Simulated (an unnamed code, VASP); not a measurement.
**Two plane-wave programs on AlGa3N4**

Contents of INCAR:

```
SYSTEM = AlGa3N4
  PREC = Accurate
  ENCUT = 520
  EDIFF = 1E-6
  ISMEAR = 0
  SIGMA = 0.05
  LREAL = .FALSE.
  LASPH = .TRUE.
  NELM = 80
  ALGO = Normal
  ISIF = 2
  LWAVE = .FALSE.
  LCHARG = .FALSE.
  NBANDS = 41
```

KPOINTS

```
Automatic mesh
0
G
  6 6 6
  0 0 0
```

The input POSCAR:

```
AlGa3N4
1.0
    4.1806274398      0.1287157287      0.1287157287
    0.1287157287      4.1806274398      0.1287157287
    0.1287157287      0.1287157287      4.1806274398
Al Ga N
1 3 4
Direct
    0.0000000000      0.0000000000      0.0000000000
    0.5000000000      0.5000000000      0.0000000000
    0.5000000000      0.0000000000      0.5000000000
    0.0000000000      0.5000000000      0.5000000000
    0.7548078379      0.7548078379      0.2451921621
    0.7548078379      0.2451921621      0.7548078379
    0.2451921621      0.7548078379      0.7548078379
    0.2451921621      0.2451921621      0.2451921621
```

Input for the unnamed code:

```yaml
crystal:
  lattice:
    - [4.1806274398, 0.1287157287, 0.1287157287]
    - [0.1287157287, 4.1806274398, 0.1287157287]
    - [0.1287157287, 0.1287157287, 4.1806274398]
  atoms:
    - { symbol: Al, position: [0.0, 0.0, 0.0] }
    - { symbol: Ga, position: [0.5, 0.5, 0.0] }
    - { symbol: Ga, position: [0.5, 0.0, 0.5] }
    - { symbol: Ga, position: [0.0, 0.5, 0.5] }
    - { symbol: "N", position: [0.7548078379, 0.7548078379, 0.2451921621] }
    - { symbol: "N", position: [0.7548078379, 0.2451921621, 0.7548078379] }
    - { symbol: "N", position: [0.2451921621, 0.7548078379, 0.7548078379] }
    - { symbol: "N", position: [0.2451921621, 0.2451921621, 0.2451921621] }
basis:
  ecutwfc: 520.0
kpoints:
  mp_grid: { grid: [6, 6, 6] }
hamiltonian:
  xc: lda
  pseudopotentials: { kind: paw, paw: { folder: soft_1 } }
scf:
  occupations: { method: gaussian, width: 0.05 }
output:
  forces: true
  stress: true
  eigenvalues: true
```

Alike in both runs: task single point; functional LDA; k mesh 6 × 6 × 6; occupations gaussian, width 0.05 eV; no spin polarisation.

|  | VASP | unnamed code |
| --- | --- | --- |
| version | VASP 6.6.1 | unnamed code |
| potentials or method | VASP PAW LDA potentials, release 64 (Al, Ga_d, N), cutoff 520 eV | scalar-relativistic, plane waves, PAW |
| valence electrons in the cell | 62 | 62 |

|  | VASP | unnamed code | unnamed code less VASP |
| --- | --- | --- | --- |
| gap on the k mesh at the Fermi level (eV) | 3.12 | 3.14 | +0.019 |
| least direct gap on the mesh (eV) | 3.12 | 3.14 | +0.019 |
| rms of the force components (eV/Å) | 1.073 | 1.042 | -0.0314 |

LDA's correlation is that of Perdew and Zunger in VASP and of Perdew and Wang (1992) in the unnamed code. Atom by atom the forces differ by 0.032 eV/Å (rms over components).

Run times:

- unnamed code: 5.7 s of wall time on 2 threads of an Arm Neoverse V2, started by `dft run input.yaml --threads 2 --pin off --max-ram 4096MiB --backend cpu --events-out ev --progress --plain --runs-dir out`.

Each run was timed once on a host shared with other jobs, which can slow it. A time includes anything else that the run computed. The unnamed code was a development build. These times show the scale of the cost.
